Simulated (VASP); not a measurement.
# WS2: single point with PBEsol+D4

The system is WS2, a slab with vacuum.

```
S W
1.0
     6.09219    0.00000    0.00000
    -3.04610    5.27599    0.00000
     0.00000    0.00000   23.80000
S W
8 4
Direct
  0.33333 0.16667 0.31511
  0.33348 0.66601 0.31513
  0.83285 0.16532 0.31511
  0.83417 0.66612 0.31511
  0.33333 0.16764 0.44968
  0.33349 0.66603 0.45009
  0.83181 0.16431 0.44968
  0.83523 0.66612 0.44965
  0.16607 0.33288 0.38249
  0.16772 0.83341 0.38248
  0.66677 0.33268 0.38243
  0.66662 0.83181 0.38249
```

- Program: VASP 6.6.1
- Task: single point
- Functional: PBEsol
- Dispersion: D4
- Potentials or basis: VASP PAW PBE potentials, release 64 (S, W_sv)
- Cutoff: 400 eV
- k mesh: 6 × 6 × 1
- Occupations: gaussian, width 0.04 eV
- Spin: no spin polarisation
- Dipole correction: yes
- Further INCAR settings: ALGO = Normal; EDIFF = 1e-06; NBANDS = 64; NELMDL = -8

```yaml
Largest_force: 0.117 eV/Å
Band_gap_on_the_k_mesh: 1.82 eV
Dispersion_energy_per_atom: -0.184 eV
Ionisation_potential_of_the_upper_face: 5.58 eV
```

Forces on the atoms (eV/Å):
```
S    0.001 -0.004 -0.012
S    0.000  0.000 -0.018
S    0.002  0.001 -0.012
S   -0.001  0.001 -0.011
S    0.056 -0.065  0.069
S   -0.001  0.001 -0.068
S    0.030  0.079  0.069
S   -0.086 -0.014  0.078
W    0.018  0.008 -0.022
W   -0.003 -0.019 -0.021
W    0.000  0.000 -0.028
W   -0.016  0.012 -0.022
```

Levels at points of the mesh, in eV from the valence-band top:
```tsv
k point	band 50	band 51	band 52	band 53	band 54	band 55
(0.00, 0.00, 0.00)	-0.90	-0.89	-0.59	3.27	3.27	3.33
(0.50, 0.00, 0.00)	-1.15	-0.61	-0.60	2.12	2.13	2.48
(0.00, 0.50, 0.00)	-1.15	-0.61	-0.60	2.12	2.13	2.48
(0.50, 0.50, 0.00)	-1.15	-0.61	-0.60	2.12	2.13	2.48
```

It took 35 min on 1 thread of Intel Xeon 8259CL, on a shared host, peak memory 0.82 GiB.

Caveat: the PAW data sets were made with another functional, which shifts forces and pressure a little; spin-orbit coupling is left out, which moves the levels of the heavy elements.
